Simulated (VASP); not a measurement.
# NaH in VASP: a series of runs

NaH is run at these levels: PBE; tasks: single point, relaxation of cell and atoms.

Everything below comes from runs of VASP 6.6.1. Logs are shortened: lines on timing, memory, paths and dates and some standing lists are left out, and cuts for length are marked.

### Step 1. The cell of the first run

The typed cell holds 8 atoms: a = 3.959 Å, b = 6.889 Å, c = 6.281 Å, α = 90.15°, β = 129.05°, γ = 89.78°.

### Step 2. Single point, PBE

Input file INCAR:

```
SYSTEM = NaH
  ALGO = Normal
  EDIFF = 1E-6
  ENCUT = 520
  GGA = PE
  ISIF = 2
  ISMEAR = 0
  LASPH = .True.
  LCHARG = .False.
  LREAL = .False.
  LWAVE = .False.
  NBANDS = 26
  NELM = 60
  PREC = Accurate
  SIGMA = 0.1
```

Input file KPOINTS:

```
k-points
0
Gamma
  4 2 4
  0 0 0
```

Input file POSCAR:

```
NaH
1.0
    1.9203922482      3.4019020765     -0.6434983878
   -5.9040150300      3.4881750943      0.6586974511
   -1.1160285386     -2.9473722242      5.4330387150
Na H
4 4
Direct
    0.4452629997      0.0645168584      0.6394384943
    0.9453910721      0.5644929329      0.6394359488
    0.4443815868      0.2318971536      0.1395128481
   -0.0555123841      0.7318401579      0.1394896937
   -0.0550373268      0.0645046110      0.1390497381
    0.4450562761      0.5644503083      0.1390252418
    0.9436247394      0.2320113297      0.6389206252
    0.4437380367      0.7319216483      0.6389374099
```

Potentials or basis: VASP PAW PBE potentials, release 64 (Na_pv, H).

Run with:

```console
$ cat potpaw_PBE.64/Na_pv/POTCAR potpaw_PBE.64/H/POTCAR > POTCAR
$ mpirun -np 1 vasp_std > vasp.out
```

OUTCAR:

```text
SYSTEM = NaH
   EDIFF = 1E-6
   ENCUT = 520
   GGA = PE
   ISIF = 2
   ISMEAR = 0
   LASPH = .True.
   LREAL = .False.
   NELM = 60
   PREC = Accurate

 ion  position               nearest neighbor table
   1  0.445  0.065  0.639-
   2  0.945  0.564  0.639-
   3  0.444  0.232  0.140-
   4  0.944  0.732  0.139-
   5  0.945  0.065  0.139-
   6  0.445  0.564  0.139-
   7  0.944  0.232  0.639-
   8  0.444  0.732  0.639-

  LATTYP: Found a triclinic cell.
 ALAT       =     3.9591582818
 B/A-ratio  =     2.6560031678
 C/A-ratio  =     1.2320389251
 COS(alpha) =     0.0001785638
 COS(beta)  =     0.0004607675
 COS(gamma) =     0.7555220301

  Lattice vectors:

 A1 = (   1.9203922482,   3.4019020765,  -0.6434983878)
 A2 = (  -2.0632305336,  10.2919792473,  -0.6282993245)
 A3 = (   0.8043637096,   0.4545298523,   4.7895403272)

Analysis of symmetry for initial positions (statically):
=====================================================================
 Subroutine PRICEL returns:
 Original cell was already a primitive cell.

 Routine SETGRP: Setting up the symmetry group for a
 triclinic supercell.

 Subroutine GETGRP returns: Found  1 space group operations
 (whereof  1 operations were pure point group operations)
 out of a pool of  2 trial point group operations.

The static configuration has the point symmetry C_1 .

Analysis of symmetry for dynamics (positions and initial velocities):
=====================================================================
 Subroutine PRICEL returns:
 Original cell was already a primitive cell.

 Routine SETGRP: Setting up the symmetry group for a
 triclinic supercell.

 Subroutine GETGRP returns: Found  1 space group operations
 (whereof  1 operations were pure point group operations)
 out of a pool of  2 trial point group operations.

The dynamic configuration has the point symmetry C_1 .

 Subroutine INISYM returns: Found  1 space group operations
 (whereof  1 operations are pure point group operations),
 and found     1 'primitive' translations

----------------------------------------------------------------------------------------

                                     Primitive cell

  volume of cell :     133.0407

  direct lattice vectors                    reciprocal lattice vectors
     1.920392248  3.401902076 -0.643498388     0.157040779  0.235579145  0.160058020
    -5.904015030  3.488175094  0.658697451    -0.124668880  0.073025789  0.014006923
    -1.116028539 -2.947372224  5.433038715     0.033714938  0.019048806  0.201318417

  length of vectors
     3.959158282  6.889023247  6.280957921     0.325235161  0.145159530  0.205008924

  position of ions in fractional coordinates (direct lattice)
     0.445263000  0.064516858  0.639438494
     0.945391072  0.564492933  0.639435949
     0.444381587  0.231897154  0.139512848
     0.944487616  0.731840158  0.139489694
     0.944962673  0.064504611  0.139049738
     0.445056276  0.564450308  0.139025242
     0.943624739  0.232011330  0.638920625
     0.443738037  0.731921648  0.638937410

  ion indices of the primitive-cell ions
   primitive index   ion index
                 1           1
                 2           2
                 3           3
                 4           4
                 5           5
                 6           6
                 7           7
                 8           8

----------------------------------------------------------------------------------------

 KPOINTS: k-points

Automatic generation of k-mesh.
 Grid dimensions read from file:
 generate k-points for:    4    2    4

 Generating k-lattice:

  Cartesian coordinates                     Fractional coordinates (reciprocal lattice)
     0.039260195  0.058894786  0.040014505     0.250000000  0.000000000 -0.000000000
    -0.062334440  0.036512894  0.007003461    -0.000000000  0.500000000  0.000000000
     0.008428734  0.004762201  0.050329604     0.000000000  0.000000000  0.250000000

  Length of vectors
     0.081308790  0.072579765  0.051252231

  Shift w.r.t. Gamma in fractional coordinates (k-lattice)
     0.000000000  0.000000000  0.000000000

 Subroutine IBZKPT returns following result:
 ===========================================

 Found     20 irreducible k-points:

 Following reciprocal coordinates:
            Coordinates               Weight
  0.000000  0.000000  0.000000      1.000000
  0.250000 -0.000000  0.000000      2.000000
  0.500000 -0.000000  0.000000      1.000000
  0.000000  0.500000  0.000000      1.000000
  0.250000  0.500000 -0.000000      2.000000
  0.500000  0.500000  0.000000      1.000000
[... 12 lines left out ...]
  0.250000  0.500000  0.500000      2.000000
  0.500000  0.500000  0.500000      1.000000
   k-points           NKPTS =     20   k-points in BZ     NKDIM =     20   number of bands    NBANDS=     26
   number of dos      NEDOS =    301   number of ions     NIONS =      8
   total plane-waves  NPLWV =  77760
   dimension x,y,z NGX =    30 NGY =   54 NGZ =   48
   dimension x,y,z NGXF=    60 NGYF=  108 NGZF=   96
   ions per type =               4   4
   NGX,Y,Z   is equivalent  to a cutoff of  12.60, 13.03, 12.70 a.u.
   NGXF,Y,Z  is equivalent  to a cutoff of  25.19, 26.06, 25.41 a.u.
 SYSTEM =  NaH
   PREC   = accura    normal or accurate (medium, high low for compatibility)
   ISTART =      0    job   : 0-new  1-cont  2-samecut
   ICHARG =      2    charge: 1-file 2-atom 10-const
   ISPIN  =      1    spin polarized calculation?
   LNONCOLLINEAR =      F non collinear calculations
   LSORBIT =      F    spin-orbit coupling
   LASPH  =      T    aspherical Exc in radial PAW
   ENCUT  =  520.0 eV  38.22 Ry    6.18 a.u.   7.36 12.81 11.68*2*pi/ulx,y,z
   NELM   =     60;   NELMIN=  2; NELMDL= -5     # of ELM steps
   EDIFF  = 0.1E-05   stopping-criterion for ELM
   LREAL  =      F    real-space projection
   EDIFFG = 0.1E-04   stopping-criterion for IOM
   NSW    =      0    number of steps for IOM
   IBRION =     -1    ionic relax: 0-MD 1-quasi-New 2-CG
   NFREE  =      0    steps in history (QN), initial steepest desc. (CG)
   ISIF   =      2    stress and relaxation
   ISYM   =      2    0-nonsym 1-usesym 2-fastsym
   POTIM  = 0.5000    time-step for ionic-motion
   TEBEG  =    0.0;   TEEND  =   0.0 temperature during run
   PSTRESS=    0.0 pullay stress
   NELECT =      32.0000    total number of electrons
   NUPDOWN=      -1.0000    fix difference up-down
   EMIN   =  10.00;   EMAX   =-10.00  energy-range for DOS
   EFERMI =   0.00;   METHOD = LEGACY
   ISMEAR =     0;   SIGMA  =   0.10  broadening in eV -4-tet -1-fermi 0-gaus
   EFERMI_NEDOS =   21; number of points for ismear=-14 and -15
   IALGO  =     38    algorithm
   IMIX   =      4    mixing-type and parameters
     AMIX     =   0.40;   BMIX     =  1.00
     AMIX_MAG =   1.60;   BMIX_MAG =  1.00
  volume/ion in A,a.u.               =      16.63       112.23
  Fermi-wavevector in a.u.,A,eV,Ry     =   1.018115  1.923957 14.103217  1.036557
  Thomas-Fermi vector in A             =   2.151554
   LORBIT       =      0    0 simple, 1 ext, 2 COOP (PROOUT), +10 PAW based schemes
   GGA     = PE    functional components
   LHFCALC =     F    Hartree Fock is set to
   AEXX    =    0.0000 exact exchange contribution
   IVDW    =     0    specifies the selected vdW correction
   LEPSILON=     F    determine dielectric tensor
   LRPA    =     F    only Hartree local field effects (RPA)
 non-spin polarized calculation
 Gauss-broadening in eV      SIGMA  =   0.10
  energy-cutoff  :      520.00
  volume of cell :      133.04
 maximum number of plane-waves:      3618
 NGX is ok and might be reduce to    30

 number of electron      31.9999990 magnetization

 Free energy of the ion-electron system (eV)
  ---------------------------------------------------
  ext. energy  EPLUGINS =         0.00000000
  ---------------------------------------------------
  free energy    TOTEN  =       -20.14925243 eV

  energy without entropy =      -20.14925243  energy(sigma->0) =      -20.14925243

 E-fermi :  -0.9413     XC(G=0):  -7.0492

 val. band max:       -1.4907466178   @ k =  -0.2500   0.0000   0.2500
 cond. band min:       1.9621803513   @ k =  -0.2500   0.0000   0.2500
 fundamental gap:      3.4529269691
 Fermi energy:        -0.9413311935

 k-point     1 :       0.0000    0.0000    0.0000
  band No.  band energies     occupation
      1     -23.8006      2.00000
      2     -23.7767      2.00000
      3     -23.7719      2.00000
      4     -23.7715      2.00000
      5     -23.7624      2.00000
      6     -23.7617      2.00000
[... 18 lines left out ...]
     25       8.8081      0.00000
     26       9.0639      0.00000

 k-point     2 :       0.2500   -0.0000    0.0000
  band No.  band energies     occupation
      1     -23.7913      2.00000
      2     -23.7888      2.00000
      3     -23.7824      2.00000
      4     -23.7741      2.00000
      5     -23.7634      2.00000
      6     -23.7569      2.00000
[... 18 lines left out ...]
     25       8.5593      0.00000
     26       8.5646      0.00000

 k-point     3 :       0.5000   -0.0000    0.0000
  band No.  band energies     occupation
      1     -23.7947      2.00000
      2     -23.7946      2.00000
      3     -23.7945      2.00000
      4     -23.7944      2.00000
      5     -23.7571      2.00000
      6     -23.7570      2.00000
[... 18 lines left out ...]
     25      10.3754      0.00000
     26      10.3799      0.00000

 k-point     4 :       0.0000    0.5000    0.0000
  band No.  band energies     occupation
      1     -23.7894      2.00000
      2     -23.7891      2.00000
      3     -23.7694      2.00000
      4     -23.7687      2.00000
      5     -23.7674      2.00000
      6     -23.7672      2.00000
[... 18 lines left out ...]
     25       9.6828      0.00000
     26       9.6930      0.00000

 k-point     5 :       0.2500    0.5000   -0.0000
  band No.  band energies     occupation
      1     -23.7927      2.00000
      2     -23.7924      2.00000
      3     -23.7719      2.00000
      4     -23.7713      2.00000
      5     -23.7649      2.00000
      6     -23.7644      2.00000
[... 18 lines left out ...]
     25       7.6835      0.00000
     26       7.6992      0.00000

 k-point     6 :       0.5000    0.5000    0.0000
  band No.  band energies     occupation
      1     -23.7970      2.00000
      2     -23.7967      2.00000
      3     -23.7966      2.00000
      4     -23.7965      2.00000
      5     -23.7531      2.00000
      6     -23.7530      2.00000
[... 311 lines left out ...]
 k-point    17 :       0.5000   -0.0000    0.5000
  band No.  band energies     occupation
      1     -23.7789      2.00000
      2     -23.7789      2.00000
      3     -23.7718      2.00000
      4     -23.7712      2.00000
      5     -23.7688      2.00000
      6     -23.7684      2.00000
[... 18 lines left out ...]
     25       8.0194      0.00000
     26       8.0195      0.00000

 k-point    18 :       0.0000    0.5000    0.5000
  band No.  band energies     occupation
      1     -23.7832      2.00000
      2     -23.7831      2.00000
      3     -23.7828      2.00000
      4     -23.7826      2.00000
      5     -23.7517      2.00000
      6     -23.7515      2.00000
[... 18 lines left out ...]
     25       8.3338      0.00000
     26       8.3349      0.00000

 k-point    19 :       0.2500    0.5000    0.5000
  band No.  band energies     occupation
      1     -23.7925      2.00000
      2     -23.7923      2.00000
      3     -23.7720      2.00000
      4     -23.7713      2.00000
      5     -23.7650      2.00000
      6     -23.7644      2.00000
[... 18 lines left out ...]
     25       7.6877      0.00000
     26       7.6949      0.00000

 k-point    20 :       0.5000    0.5000    0.5000
  band No.  band energies     occupation
      1     -23.7781      2.00000
      2     -23.7772      2.00000
      3     -23.7719      2.00000
      4     -23.7717      2.00000
      5     -23.7713      2.00000
      6     -23.7711      2.00000
[... 18 lines left out ...]
     25       6.3613      0.00000
     26       6.3788      0.00000

------------------------ aborting loop because EDIFF is reached ----------------------------------------

  FORCE on cell =-STRESS in cart. coord.  units (eV):
  Direction    XX          YY          ZZ          XY          YZ          ZX
  --------------------------------------------------------------------------------------
  -------------------------------------------------------------------------------------
  Total        0.0213293      0.0062842     -0.0306545      0.0083622     -0.0091259     -0.0172125
  in kB        0.2568635      0.0756796     -0.3691646      0.1007044     -0.1099015     -0.2072863
  external PRESSURE =      -0.0122072 kB  Pullay stress =       0.0000000 kB

 VOLUME and BASIS-vectors are now :
 -----------------------------------------------------------------------------
  energy-cutoff  :      520.00
  volume of cell :      133.04
      direct lattice vectors                 reciprocal lattice vectors
     1.920392248  3.401902076 -0.643498388     0.157040779  0.235579145  0.160058020
    -5.904015030  3.488175094  0.658697451    -0.124668880  0.073025789  0.014006923
    -1.116028539 -2.947372224  5.433038715     0.033714938  0.019048806  0.201318417

 POSITION                                       TOTAL-FORCE (eV/Angst)
 -----------------------------------------------------------------------------------
     -0.23946     -0.14488      3.23007        -0.000181      0.000099     -0.001127
     -2.23088      3.30052      3.23755        -0.000501      0.000052     -0.001106
     -0.67144      1.90944      0.62477        -0.000632     -0.000431     -0.001972
     -2.66268      5.35471      0.63214        -0.001228     -0.000209     -0.001702
      1.27868      3.02984      0.18987         0.001176     -0.000643      0.000756
     -2.63300      3.07318      0.84074         0.000314     -0.000155      0.001047
     -0.27072      2.13628      3.01688         0.001097      0.000242      0.002089
     -4.18220      2.17944      3.66794        -0.000045      0.001047      0.002016
 -----------------------------------------------------------------------------------
    total drift:                                0.000522      0.000972     -0.001035

  FREE ENERGIE OF THE ION-ELECTRON SYSTEM (eV)
  ---------------------------------------------------
  free  energy   TOTEN  =       -20.1492524313 eV

  energy  without entropy=      -20.1492524313  energy(sigma->0) =      -20.14925243
```

Wall time 36 s (1 thread of Intel Xeon 6975P-C (Granite Rapids), shared host); peak memory 0.27 GiB.

What came out:

```
Free energy            : -20.1493 eV
Pressure               : 0.0 GPa
Band gap on the k mesh : 3.45 eV
```

Forces in eV/Å, atoms in the order of the input:
```
Na   0.000  0.000 -0.001
Na  -0.001  0.000 -0.001
Na  -0.001  0.000 -0.002
Na  -0.001  0.000 -0.002
H    0.001 -0.001  0.001
H    0.000  0.000  0.001
H    0.001  0.000  0.002
H    0.000  0.001  0.002
```

Caveat: the k points lie up to 0.46 Å⁻¹ apart. A k mesh can miss the band edges.

(Continued in part 2 of 2.)
